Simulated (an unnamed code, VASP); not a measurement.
## CdSe in VASP and in the unnamed code

```xyz
4
Lattice="4.5378 0.0000 0.0000 -2.2689 3.9298 0.0000 0.0000 0.0000 6.2949" Properties=species:S:1:pos:R:3 pbc="T T T"
Cd    2.2689    1.3099    0.0000
Cd    0.0000    2.6199    3.1474
Se    2.2689    1.3099    2.3606
Se    0.0000    2.6199    5.5080
```

Alike in both runs: task single point; functional r2SCAN; k mesh 12 × 12 × 4; occupations gaussian, width 0.05 eV; no spin polarisation.

|  | VASP | unnamed code |
| --- | --- | --- |
| version | VASP 6.6.1 | unnamed code |
| potentials or method | VASP PAW PBE potentials, release 64 (Cd, Se) | scalar-relativistic, plane waves, PAW |
| plane-wave cutoff (eV) | 520 | 500 |
| valence electrons in the cell | 36 | 72 |

```tsv
	VASP	unnamed code	unnamed code less VASP
gap on the k mesh at the Fermi level (eV)	1.21	1.22	+0.013
least direct gap on the mesh (eV)	1.21	1.22	+0.013
pressure (GPa)	4.9	4.6	-0.34
traceless stress, the component that is largest in VASP (GPa)	14.39	14.08	-0.306
rms of the force components (eV/Å)	1.364	1.331	-0.0337
```

VASP's potentials were made for PBE, not for r2SCAN. Atom by atom the forces differ by 0.034 eV/Å (rms over components). VASP's potentials hold 36 valence electrons a cell and the unnamed code's 72, so a difference there can come from the potentials and not from the codes.

How long it took:

|  | VASP | unnamed code |
| --- | --- | --- |
| wall time | not given | 65 s |
| run on | 1 core | 1 thread |
| processor | AMD EPYC 9R45 (Zen 5) | Intel Xeon Platinum 8259CL (Skylake/Cascade Lake) |
| launch command | `mpirun -np 1 vasp_std > vasp.out` | `dft run input.yaml --threads 1 --pin off --max-ram 2560MiB --backend cpu --events-out ev --progress --plain --runs-dir out` |

Each run was timed once on a host shared with other jobs, which can slow it. A time includes anything else that the run computed. The unnamed code was a development build. These times show the scale of the cost.
